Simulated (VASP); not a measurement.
# NiSb (P6_3/mmc) in VASP: further runs

Runs on NiSb. Level: PBEsol. Tasks: relaxation of cell and atoms.

Program: VASP 6.6.1. These are calculated values, not measurements. Logs are shortened: lines on timing, memory, paths and dates and some standing lists are left out, and cuts for length are marked.

**1. The cell of the first run**

The structure is hexagonal, space group P6_3/mmc (No. 194). Conventional cell: a = 3.870 Å, b = 3.870 Å, c = 5.010 Å, α = 90.00°, β = 90.00°, γ = 120.00°. Ni (site symmetry -3m) has 2 Ni at 2.50 Å and 6 Sb at 2.56 Å within 3.3 Å. Within 3.4 Å of Sb (site symmetry -6m2) lie 6 Ni at 2.56 Å and 6 Sb at 3.36 Å.

**2. Relaxation of cell and atoms, PBEsol, target pressure 5 GPa, at which the enthalpy is minimised**

INCAR reads:

```
  PREC = Accurate
  ENCUT = 600
  EDIFF = 1E-7
  ISMEAR = 0
  SIGMA = 0.1
  LREAL = False
  LASPH = True
  NELM = 80
  ALGO = Normal
  ISIF = 3
  LWAVE = False
  LCHARG = False
  GGA = PS
  IBRION = 2
  NSW = 70
  EDIFFG = -0.008
  PSTRESS = 50.0
```

KPOINTS reads:

```
Automatic mesh
0
Gamma
  12 12 8
```

POSCAR reads:

```
NiSb
1.0
    3.8696556084      0.0000000000      0.0000000000
   -1.9348278042      3.3512200608      0.0000000000
    0.0000000000      0.0000000000      5.0096083068
Ni Sb
2 2
Direct
    0.0000000000      0.0000000000      0.0000000000
    0.0000000000      0.0000000000      0.5000000000
    0.3333333333      0.6666666667      0.2500000000
    0.6666666667      0.3333333333      0.7500000000
```

Potentials or basis: VASP PAW PBE potentials, release 64 (Ni, Sb).

Command:

```sh
> cat potpaw_PBE.64/Ni/POTCAR potpaw_PBE.64/Sb/POTCAR > POTCAR
> mpirun -np 1 vasp_std > vasp.out
```

OUTCAR:

```text
PREC = Accurate
   ENCUT = 600
   EDIFF = 1E-7
   ISMEAR = 0
   LREAL = False
   LASPH = True
   NELM = 80
   ISIF = 3
   GGA = PS
   IBRION = 2
   NSW = 70
   EDIFFG = -0.008
   PSTRESS = 50.0

 ion  position               nearest neighbor table
   1  0.000  0.000  0.000-   2 2.50   2 2.50   4 2.56   3 2.56   4 2.56   3 2.56   4 2.56   3 2.56

   2  0.000  0.000  0.500-   1 2.50   1 2.50   4 2.56   3 2.56   4 2.56   3 2.56   4 2.56   3 2.56

   3  0.333  0.667  0.250-   1 2.56   2 2.56   1 2.56   2 2.56   1 2.56   2 2.56   4 3.36   4 3.36
                             4 3.36   4 3.36   4 3.36   4 3.36
   4  0.667  0.333  0.750-   1 2.56   2 2.56   1 2.56   2 2.56   1 2.56   2 2.56   3 3.36   3 3.36
                             3 3.36   3 3.36   3 3.36   3 3.36

  LATTYP: Found a hexagonal cell.
 ALAT       =     3.8696556084
 C/A-ratio  =     1.2945876362

  Lattice vectors:

 A1 = (   3.8696556084,   0.0000000000,   0.0000000000)
 A2 = (  -1.9348278042,   3.3512200608,   0.0000000000)
 A3 = (   0.0000000000,   0.0000000000,   5.0096083068)

Analysis of symmetry for initial positions (statically):
=====================================================================
 Subroutine PRICEL returns:
 Original cell was already a primitive cell.

 Routine SETGRP: Setting up the symmetry group for a
 hexagonal supercell.

 Subroutine GETGRP returns: Found 24 space group operations
 (whereof 12 operations were pure point group operations)
 out of a pool of 24 trial point group operations.

The static configuration has the point symmetry D_3d.
 The point group associated with its full space group is D_6h.

Analysis of symmetry for dynamics (positions and initial velocities):
=====================================================================
 Subroutine PRICEL returns:
 Original cell was already a primitive cell.

 Routine SETGRP: Setting up the symmetry group for a
 hexagonal supercell.

 Subroutine GETGRP returns: Found 24 space group operations
 (whereof 12 operations were pure point group operations)
 out of a pool of 24 trial point group operations.

The dynamic configuration has the point symmetry D_3d.
 The point group associated with its full space group is D_6h.

 Subroutine INISYM returns: Found 24 space group operations
 (whereof 12 operations are pure point group operations),
 and found     1 'primitive' translations

----------------------------------------------------------------------------------------

                                     Primitive cell

[... 103 lines left out ...]
   TEBEG  =    0.0;   TEEND  =   0.0 temperature during run
   PSTRESS=   50.0 pullay stress
   NELECT =      30.0000    total number of electrons
   NUPDOWN=      -1.0000    fix difference up-down
   EMIN   =  10.00;   EMAX   =-10.00  energy-range for DOS
   EFERMI =   0.00;   METHOD = LEGACY
   ISMEAR =     0;   SIGMA  =   0.10  broadening in eV -4-tet -1-fermi 0-gaus
   EFERMI_NEDOS =   21; number of points for ismear=-14 and -15
   IALGO  =     38    algorithm
   IMIX   =      4    mixing-type and parameters
     AMIX     =   0.40;   BMIX     =  1.00
     AMIX_MAG =   1.60;   BMIX_MAG =  1.00
  volume/ion in A,a.u.               =      16.24       109.60
  Fermi-wavevector in a.u.,A,eV,Ry     =   1.265384  2.391228 21.785593  1.601196
  Thomas-Fermi vector in A             =   2.398640
   LORBIT       =      0    0 simple, 1 ext, 2 COOP (PROOUT), +10 PAW based schemes
   GGA     = PS    functional components
   LHFCALC =     F    Hartree Fock is set to
   AEXX    =    0.0000 exact exchange contribution
   IVDW    =     0    specifies the selected vdW correction
   LEPSILON=     F    determine dielectric tensor
   LRPA    =     F    only Hartree local field effects (RPA)
 conjugate gradient relaxation of ions
 non-spin polarized calculation
 Gauss-broadening in eV      SIGMA  =   0.10
  energy-cutoff  :      600.00
  volume of cell :       64.96
 maximum number of plane-waves:      2211
 NGX is ok and might be reduce to    32

--------------------------------------- Ionic step        1  -------------------------------------------

 number of electron      29.9999987 magnetization

 Free energy of the ion-electron system (eV)
  ---------------------------------------------------
  ext. energy  EPLUGINS =         0.00000000
  ---------------------------------------------------
  free energy    TOTEN  =       -22.64806469 eV

  energy without entropy =      -22.63979801  energy(sigma->0) =      -22.64393135

------------------------ aborting loop because EDIFF is reached ----------------------------------------

  FORCE on cell =-STRESS in cart. coord.  units (eV):
  Direction    XX          YY          ZZ          XY          YZ          ZX
  --------------------------------------------------------------------------------------
  -------------------------------------------------------------------------------------
  Total        2.0871381      2.0871381      2.1487609      0.0000000      0.0000000      0.0000000
  in kB       51.4733856     51.4733856     52.9931389      0.0000000      0.0000000      0.0000000
  external PRESSURE =       1.9799700 kB  Pullay stress =      50.0000000 kB
[... 107 lines left out ...]
--------------------------------------- Ionic step        4  -------------------------------------------

 number of electron      29.9999988 magnetization

 Free energy of the ion-electron system (eV)
  ---------------------------------------------------
  ext. energy  EPLUGINS =         0.00000000
  ---------------------------------------------------
  free energy    TOTEN  =       -22.65055087 eV

  energy without entropy =      -22.64232215  energy(sigma->0) =      -22.64643651

 E-fermi :  10.6991     XC(G=0): -11.9145

 val. band max:       10.6959659997   @ k =   0.1667  -0.0000   0.5000
 cond. band min:      10.7480332016   @ k =   0.2500   0.0833   0.5000
 fundamental gap:      0.0520672019
 Fermi energy:        10.6991373179

 k-point     1 :       0.0000    0.0000    0.0000
  band No.  band energies     occupation
      1      -2.7862      2.00000
      2       2.1763      2.00000
      3       4.0800      2.00000
      4       6.4369      2.00000
      5       6.4369      2.00000
      6       7.2244      2.00000
[... 505 lines left out ...]
      6       7.2018      2.00000
[... 11 lines left out ...]
     18      14.0994      0.00000
     19      14.6739      0.00000

 [... further k-points ...]

------------------------ aborting loop because EDIFF is reached ----------------------------------------

  FORCE on cell =-STRESS in cart. coord.  units (eV):
  Direction    XX          YY          ZZ          XY          YZ          ZX
  --------------------------------------------------------------------------------------
  -------------------------------------------------------------------------------------
  Total        2.0058148      2.0058148      2.0496734      0.0000000      0.0000000      0.0000000
  in kB       49.4081012     49.4081012     50.4884467      0.0000000      0.0000000      0.0000000
  external PRESSURE =      -0.2317836 kB  Pullay stress =      50.0000000 kB
[... 23 lines left out ...]
  energy  without entropy=      -22.6423221543  energy(sigma->0) =      -22.64643651

  enthalpy is  TOTEN    =       -20.6207068812 eV   P V=        2.0298439935

 reached required accuracy - stopping structural energy minimisation
```

Run time: 3.7 min. Hardware: 1 thread of AMD EPYC 9R45 (Zen 5), shared host; peak memory 0.27 GiB.

What came out:

```yaml
Free_energy: -22.6506 eV
Relaxed_volume: 16.26 Å³/atom
Relaxed_cell: a = 3.871 Å, b = 3.871 Å, c = 5.013 Å, α = 90.00°, β = 90.00°, γ = 120.00°
Space_group_after_relaxing_to_0.1_Å: P6_3/mmc (No. 194)
Energy_change_on_relaxing_the_run_minimises_the_enthalpy: -0.6 meV/atom
Ionic_steps: 4
Pressure_after_relaxing: 5.0 GPa
Band_gap_on_the_k_mesh: zero (bands 15 and 16 overlap by 3.57 eV)
```

The path:
```
step  energy change (eV)  largest force (eV/Å)  pressure (GPa)  volume (Å³)
   1              0.0000                0.0000            5.20        64.96
   2             -0.0058                0.0000            4.72        65.15
   3             -0.0021                0.0000            5.01        65.03
   4             -0.0025                0.0000            4.98        65.04
```

Final structure:
```
Ni Sb
1.0
     3.87081    0.00000    0.00000
    -1.93541    3.35222    0.00000
     0.00000    0.00000    5.01266
Ni Sb
2 2
Direct
  0.00000 0.00000 0.00000
  0.00000 0.00000 0.50000
  0.33333 0.66667 0.25000
  0.66667 0.33333 0.75000
```

Caveat: the cell is relaxed towards a set pressure, so the run minimises the enthalpy, not the energy; the PAW data sets were made with another functional, which shifts forces and pressure a little; spin-orbit coupling is left out, which moves the levels of the heavy elements.

**3. Relaxation of cell and atoms, PBEsol, target pressure 2 GPa, at which the enthalpy is minimised**

This run uses another cell than the first one, of 16.51 Å³/atom.

INCAR reads:

```
ALGO     = Normal         # electronic algorithm
EDIFF    = 1E-6           # SCF threshold, eV
EDIFFG   = -0.008         # ionic threshold
ENCUT    = 600            # plane-wave cutoff, eV
GGA      = PS             # functional
IBRION   = 2              # ionic algorithm
ISIF     = 3              # what is computed and relaxed
ISMEAR   = 0              # smearing method
LASPH    = T              # aspherical terms in the spheres
LCHARG   = F              # write CHGCAR
LREAL    = F              # projectors in reciprocal space
LWAVE    = F              # write WAVECAR
NELM     = 60             # most SCF steps
NSW      = 70             # ionic steps
PREC     = Accurate       # precision mode
PSTRESS  = 20.0         
SIGMA    = 0.1            # smearing width, eV
```

KPOINTS reads:

```
k-points
0
Gamma
  12 12 8
```

POSCAR reads:

```
NiSb
1.0
    3.8910182515      0.0000000000      0.0000000000
   -1.9455091257      3.3697206524      0.0000000000
    0.0000000000      0.0000000000      5.0380297054
Ni Sb
2 2
Direct
    0.0000000000      0.0000000000      0.0000000000
    0.0000000000      0.0000000000      0.5000000000
    0.3333333333      0.6666666667      0.2500000000
    0.6666666667      0.3333333333      0.7500000000
```

Potentials or basis: VASP PAW PBE potentials, release 64 (Ni, Sb).

Command:

```sh
> cat potpaw_PBE.64/Ni/POTCAR potpaw_PBE.64/Sb/POTCAR > POTCAR
> mpirun -np 1 vasp_std > vasp.out
```

Run time: 3.2 min. Hardware: 1 thread of AMD EPYC 9R45 (Zen 5), shared host; peak memory 0.27 GiB.

It converged, with:

- Free energy: -22.6794 eV
- Relaxed volume: 16.59 Å³/atom
- Relaxed cell: a = 3.897 Å, b = 3.897 Å, c = 5.047 Å, α = 90.00°, β = 90.00°, γ = 120.00°
- Space group after relaxing (to 0.1 Å): P6_3/mmc (No. 194)
- Energy change on relaxing (the run minimises the enthalpy): -1.2 meV/atom
- Ionic steps: 4
- Pressure after relaxing: 2.0 GPa
- Band gap on the k mesh: zero (bands 15 and 16 overlap by 3.48 eV)

Stress tensor (GPa, compression positive):
```
1.99 0.00 0.00
0.00 1.99 0.00
0.00 0.00 2.07
```

The path:
| step | energy change (eV) | largest force (eV/Å) | pressure (GPa) | volume (Å³) |
| --- | --- | --- | --- | --- |
| 1 | 0.0000 | 0.0000 | 2.75 | 66.06 |
| 2 | -0.0086 | 0.0000 | 1.12 | 66.80 |
| 3 | -0.0043 | 0.0000 | 2.05 | 66.35 |
| 4 | -0.0046 | 0.0000 | 2.01 | 66.38 |

Final structure:
```
CELL_PARAMETERS angstrom
3.89698 0.00000 0.00000
-1.94849 3.37488 0.00000
0.00000 0.00000 5.04702
ATOMIC_POSITIONS crystal
Ni 0.00000 0.00000 0.00000
Ni 0.00000 0.00000 0.50000
Sb 0.33333 0.66667 0.25000
Sb 0.66667 0.33333 0.75000
```

Levels at points of the mesh, in eV from the Fermi level:
| k point | band 13 | band 14 | band 15 | band 16 | band 17 | band 18 |
| --- | --- | --- | --- | --- | --- | --- |
| (0.00, 0.00, 0.00) | -0.02 | 0.55 | 0.55 | 2.52 | 2.52 | 3.06 |
| (0.50, 0.00, 0.00) | -1.70 | -1.47 | -1.39 | -0.35 | 1.18 | 3.39 |
| (0.00, 0.00, 0.50) | 0.35 | 0.35 | 2.11 | 2.11 | 2.11 | 2.11 |
| (0.50, 0.00, 0.50) | -1.92 | -1.92 | 0.15 | 0.15 | 1.75 | 1.75 |

Caveat: the cell is relaxed towards a set pressure, so the run minimises the enthalpy, not the energy; the PAW data sets were made with another functional, which shifts forces and pressure a little; spin-orbit coupling is left out, which moves the levels of the heavy elements.

**4. Relaxation of cell and atoms, PBEsol, target pressure 40 GPa, at which the enthalpy is minimised**

This run uses another cell than the first one, of 13.84 Å³/atom.

INCAR reads:

```
SYSTEM = NiSb
  PREC = Accurate
  ENCUT = 600
  EDIFF = 1E-6
  ISMEAR = 0
  SIGMA = 0.1
  LREAL = .False.
  LASPH = .True.
  NELM = 100
  ALGO = Normal
  ISIF = 3
  LWAVE = .False.
  LCHARG = .False.
  GGA = PS
  IBRION = 2
  NSW = 70
  EDIFFG = -0.008
  PSTRESS = 400.0
```

KPOINTS reads:

```
regular mesh
0
Gamma
  12 12 10
  0 0 0
```

POSCAR reads:

```
NiSb
1.0
    3.6686290640      0.0000000000      0.0000000000
   -1.8343145320      3.1771259665      0.0000000000
    0.0000000000      0.0000000000      4.7510288718
Ni Sb
2 2
Direct
    0.0000000000      0.0000000000      0.0000000000
    0.0000000000      0.0000000000      0.5000000000
    0.3333333333      0.6666666667      0.2500000000
    0.6666666667      0.3333333333      0.7500000000
```

Command:

```sh
> cat potpaw_PBE.64/Ni/POTCAR potpaw_PBE.64/Sb/POTCAR > POTCAR
> mpirun -np 1 vasp_std > vasp.out
```

Wall time 3.8 min (1 thread of AMD EPYC 9R45 (Zen 5), shared host); peak memory 0.27 GiB.

It converged, with:

```yaml
Free_energy: -21.4665 eV
Relaxed_volume: 13.90 Å³/atom
Relaxed_cell: a = 3.677 Å, b = 3.677 Å, c = 4.748 Å, α = 90.00°, β = 90.00°, γ = 120.00°
Space_group_after_relaxing_to_0.1_Å: P6_3/mmc (No. 194)
Energy_change_on_relaxing_the_run_minimises_the_enthalpy: -13.2 meV/atom
Ionic_steps: 4
Pressure_after_relaxing: 40.0 GPa
Band_gap_on_the_k_mesh: zero (bands 15 and 16 overlap by 4.38 eV)
```

Stress tensor (GPa, compression positive):
```
40.04  0.00  0.00
 0.00 40.04  0.00
 0.00  0.00 39.93
```

The path:
| step | energy change (eV) | largest force (eV/Å) | pressure (GPa) | volume (Å³) |
| --- | --- | --- | --- | --- |
| 1 | 0.0000 | 0.0000 | 41.21 | 55.38 |
| 2 | -0.2043 | 0.0000 | 36.57 | 56.22 |
| 3 | -0.0555 | 0.0000 | 39.92 | 55.60 |
| 4 | -0.0529 | 0.0000 | 40.00 | 55.58 |

Final structure:
```cif
data_structure
_symmetry_space_group_name_H-M 'P 1'
_symmetry_Int_Tables_number 1
_cell_length_a 3.6768
_cell_length_b 3.6768
_cell_length_c 4.7476
_cell_angle_alpha 90.000
_cell_angle_beta 90.000
_cell_angle_gamma 120.000
_cell_volume 55.58
loop_
_atom_site_label
_atom_site_type_symbol
_atom_site_fract_x
_atom_site_fract_y
_atom_site_fract_z
_atom_site_occupancy
Ni1 Ni 0.00000 0.00000 0.00000 1
Ni2 Ni 0.00000 0.00000 0.50000 1
Sb1 Sb 0.33333 0.66667 0.25000 1
Sb2 Sb 0.66667 0.33333 0.75000 1
```

Levels at points of the mesh, in eV from the Fermi level:
```csv
k point,band 11,band 12,band 13,band 14,band 15,band 16,band 17,band 18,band 19
"(0.00, 0.00, 0.00)",-1.91,-1.91,-0.09,0.61,0.61,2.96,2.96,3.15,5.09
"(0.50, 0.00, 0.00)",-3.04,-2.66,-2.26,-2.00,-1.89,0.00,1.38,3.41,5.04
"(0.00, 0.00, 0.50)",-3.01,-3.01,0.97,0.97,2.51,2.51,2.51,2.51,5.55
"(0.50, 0.00, 0.50)",-2.79,-2.79,-2.60,-2.60,0.02,0.02,2.32,2.32,5.90
```

Caveat: the cell is relaxed towards a set pressure, so the run minimises the enthalpy, not the energy; the PAW data sets were made with another functional, which shifts forces and pressure a little; spin-orbit coupling is left out, which moves the levels of the heavy elements.

**5. Relaxation of cell and atoms, PBEsol, target pressure -2 GPa, at which the enthalpy is minimised**

This run uses another cell than the first one, of 17.16 Å³/atom.

INCAR reads:

```
SYSTEM = NiSb
ALGO = Normal ; EDIFF = 1E-6
EDIFFG = -0.008 ; ENCUT = 600
GGA = PS ; IBRION = 2
ISIF = 3 ; ISMEAR = 0
LASPH = .True. ; LCHARG = .False.
LREAL = .False. ; LWAVE = .False.
NELM = 100 ; NSW = 70
PREC = Accurate ; PSTRESS = -20.0
SIGMA = 0.1
```

KPOINTS reads:

```
k-points
0
Gamma
  12 12 8
  0 0 0
```

POSCAR reads:

```
NiSb
1.0
    3.9412242126      0.0000000000      0.0000000000
   -1.9706121063      3.4132002901      0.0000000000
    0.0000000000      0.0000000000      5.1030356003
Ni Sb
2 2
Direct
    0.0000000000      0.0000000000      0.0000000000
    0.0000000000      0.0000000000      0.5000000000
    0.3333333333      0.6666666667      0.2500000000
    0.6666666667      0.3333333333      0.7500000000
```

Command:

```sh
> cat potpaw_PBE.64/Ni/POTCAR potpaw_PBE.64/Sb/POTCAR > POTCAR
> mpirun -np 1 vasp_std > vasp.out
```

Run time: 3.4 min. Hardware: 1 thread of AMD EPYC 9R45 (Zen 5), shared host; peak memory 0.28 GiB.

It converged, with:

```
Free energy                                                : -22.6787 eV
Relaxed volume                                             : 17.12 Å³/atom
Relaxed cell                                               : a = 3.937 Å, b = 3.937 Å, c = 5.100 Å, α = 90.00°, β = 90.00°, γ = 120.00°
Space group after relaxing (to 0.1 Å)                      : P6_3/mmc (No. 194)
Energy change on relaxing (the run minimises the enthalpy) : -0.6 meV/atom
Ionic steps                                                : 4
Pressure after relaxing                                    : -2.0 GPa
Band gap on the k mesh                                     : zero (bands 15 and 16 overlap by 3.34 eV)
```

Step by step:
| step | energy change (eV) | largest force (eV/Å) | pressure (GPa) | volume (Å³) |
| --- | --- | --- | --- | --- |
| 1 | 0.0000 | 0.0000 | -2.28 | 68.65 |
| 2 | -0.0040 | 0.0000 | -1.83 | 68.35 |
| 3 | -0.0032 | 0.0000 | -1.91 | 68.41 |
| 4 | -0.0026 | 0.0000 | -2.02 | 68.46 |

Final structure:
```
Ni Sb
1.0
     3.93724    0.00000    0.00000
    -1.96862    3.40975    0.00000
     0.00000    0.00000    5.09965
Ni Sb
2 2
Direct
  0.00000 0.00000 0.00000
  0.00000 0.00000 0.50000
  0.33333 0.66667 0.25000
  0.66667 0.33333 0.75000
```

Levels at points of the mesh, in eV from the Fermi level:
| k point | band 13 | band 14 | band 15 | band 16 | band 17 | band 18 |
| --- | --- | --- | --- | --- | --- | --- |
| (0.00, 0.00, 0.00) | -0.01 | 0.54 | 0.54 | 2.44 | 2.44 | 3.04 |
| (0.50, 0.00, 0.00) | -1.61 | -1.39 | -1.31 | -0.38 | 1.15 | 3.38 |
| (0.00, 0.00, 0.50) | 0.26 | 0.26 | 2.05 | 2.05 | 2.05 | 2.05 |
| (0.50, 0.00, 0.50) | -1.82 | -1.82 | 0.17 | 0.17 | 1.66 | 1.66 |

Caveat: the cell is relaxed towards a set pressure, so the run minimises the enthalpy, not the energy; the PAW data sets were made with another functional, which shifts forces and pressure a little; spin-orbit coupling is left out, which moves the levels of the heavy elements. Spin polarisation is off, so any magnetic state and its effect on volume and gap are missing.

**6. The runs side by side**

| cell | k mesh | gap on the mesh (eV) | pressure (GPa) |
| --- | --- | --- | --- |
| relaxed to 5 GPa from a = 3.870, b = 3.870, c = 5.010 Å, angles 90.0, 90.0, 120.0°, 4 atoms | 12 × 12 × 8 | none | 5.0 |
| relaxed to 2 GPa from a = 3.891, b = 3.891, c = 5.038 Å, angles 90.0, 90.0, 120.0°, 4 atoms | 12 × 12 × 8 | none | 2.0 |
| relaxed to 40 GPa from a = 3.669, b = 3.669, c = 4.751 Å, angles 90.0, 90.0, 120.0°, 4 atoms | 12 × 12 × 10 | none | 40.0 |
| relaxed to -2 GPa from a = 3.941, b = 3.941, c = 5.103 Å, angles 90.0, 90.0, 120.0°, 4 atoms | 12 × 12 × 8 | none | -2.0 |

Alike in all rows: task relaxation of cell and atoms; level PBEsol; potentials or basis VASP PAW PBE potentials, release 64 (Ni, Sb); no spin polarisation; cutoff (eV) 600; smearing gaussian 0.1 eV.

Caveats: the cell is relaxed towards a set pressure, so the run minimises the enthalpy, not the energy; the PAW data sets were made with another functional, which shifts forces and pressure a little; spin-orbit coupling is left out, which moves the levels of the heavy elements.

Total energies depend on the potentials used, so only differences within one code and one set of settings carry meaning.

The gap in the log of VASP goes by the Fermi energy; the results here count the filled bands.